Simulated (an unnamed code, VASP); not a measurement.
C in VASP and in the unnamed code

INCAR

```
SYSTEM = C
PREC = Accurate ; ENCUT = 520
EDIFF = 1E-7 ; ISMEAR = 0
SIGMA = 0.03 ; LREAL = .False.
LASPH = .True. ; NELM = 80
ALGO = Normal ; ISIF = 2
LWAVE = .False. ; LCHARG = .False.
GGA = PE ; IVDW = 12
NBANDS = 11
```

KPOINTS

```
Automatic mesh
0
Gamma
  16 16 16
  0 0 0
```

The input POSCAR:

```
C
1.0
    0.0000000000      2.1341012763      3.3978816909
    1.2327815012      0.0000000000      3.3978816909
    1.2327815012      2.1341012763      0.0000000000
C
2
Direct
    0.1315530015      0.8684469985      0.1315530015
    0.8684469985      0.1315530015      0.8684469985
```

Input for the unnamed code:

```yaml
crystal:
  lattice:
    - [0.0, 2.1341012763, 3.3978816909]
    - [1.2327815012, 0.0, 3.3978816909]
    - [1.2327815012, 2.1341012763, 0.0]
  atoms:
    - { symbol: C, position: [0.1315530015, 0.8684469985, 0.1315530015] }
    - { symbol: C, position: [0.8684469985, 0.1315530015, 0.8684469985] }
basis:
  ecutwfc: 520.0
kpoints:
  mp_grid: { grid: [16, 16, 16] }
hamiltonian:
  xc: pbe
  pseudopotentials: { kind: paw, paw: { folder: soft_1 } }
  dispersion: d3bj
scf:
  occupations: { method: gaussian, width: 0.03 }
output:
  forces: true
  stress: true
  eigenvalues: true
```

Alike in both runs: task single point; functional PBE; dispersion D3(BJ); k mesh 16 × 16 × 16; occupations gaussian, width 0.03 eV; no spin polarisation.

```csv
,VASP,unnamed code
version,VASP 6.6.1,unnamed code
potentials or method,"VASP PAW PBE potentials, release 64 (C)","scalar-relativistic, plane waves, PAW"
plane-wave cutoff (eV),520,520
valence electrons in the cell,8,8
```

VASP gave:

```
gap on the k mesh at the Fermi level (eV) : none
rms of the force components (eV/Å)        : 14.853
```

Estimate the unnamed code's values.

gap on the k mesh at the Fermi level (eV): none; rms of the force components (eV/Å): 14.660.

Atom by atom the forces differ by 0.193 eV/Å (rms over components). A gap of «none» marks a metal or a gap that the smearing closes.

Run times:

|  | VASP | unnamed code |
| --- | --- | --- |
| wall time | not given | 3.3 s |
| run on | 1 core | 1 thread |
| processor | Intel Xeon 6975P-C (Granite Rapids) | AMD EPYC 9R45 (Zen 5) |
| launch command | `mpirun -np 1 vasp_std > vasp.out` | `dft run input.yaml --threads 1 --pin off --max-ram 2048MiB --backend cpu --events-out ev --progress --plain --runs-dir out` |

Each time is that of a single run on a host shared with other jobs, which can slow it. A run may also have computed things that aren't shown. The unnamed code was a development build.
